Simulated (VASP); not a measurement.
Input of a VASP 6.6.1 run:

Contents of INCAR:

```
  PREC = Accurate
  ENCUT = 600
  EDIFF = 1E-6
  ISMEAR = 0
  SIGMA = 0.2
  LREAL = False
  LASPH = True
  NELM = 120
  ALGO = Normal
  ISIF = 2
  LWAVE = False
  LCHARG = False
  GGA = PE
  NBANDS = 24
  GGA_COMPAT = False
```

The input KPOINTS:

```
Automatic mesh
0
Gamma
  6 6 3
```

POSCAR

```
Pb2F
1.0
    3.4622352730      0.0000000027      0.0000000000
   -1.7311176389      2.9983836989      0.0000000000
    0.0000000000      0.0000000000      7.0478177636
Pb F
2 1
Direct
    0.3333333333      0.6666666667      0.2223480825
    0.6666666667      0.3333333333      0.7776519175
    0.0000000000      0.0000000000      0.5000000000
```

Potentials or basis: VASP PAW PBE potentials, release 64 (Pb_d, F).

Run with:

```bash
$ cat potpaw_PBE.64/Pb_d/POTCAR potpaw_PBE.64/F/POTCAR > POTCAR
$ mpirun -np 1 vasp_std > vasp.out
```

Predict the pressure.

-0.3 GPa.

What does it give for the band gap on the k mesh?

Zero (an odd number of electrons rules out a gap without spin polarisation).

Predict the largest force.

0.059 eV/Å.

Forces in eV/Å, atoms in the order of the input:
```
Pb   0.000  0.000 -0.059
Pb   0.000  0.000  0.059
F    0.000  0.000  0.000
```

Caveat: spin-orbit coupling is left out, which moves the levels of the heavy elements.

Timing: the PBE single point behind this (3 atoms in its input) needed 36 s (wall time) on one MPI rank of Intel Xeon (Emerald Rapids). The host was shared with other jobs.
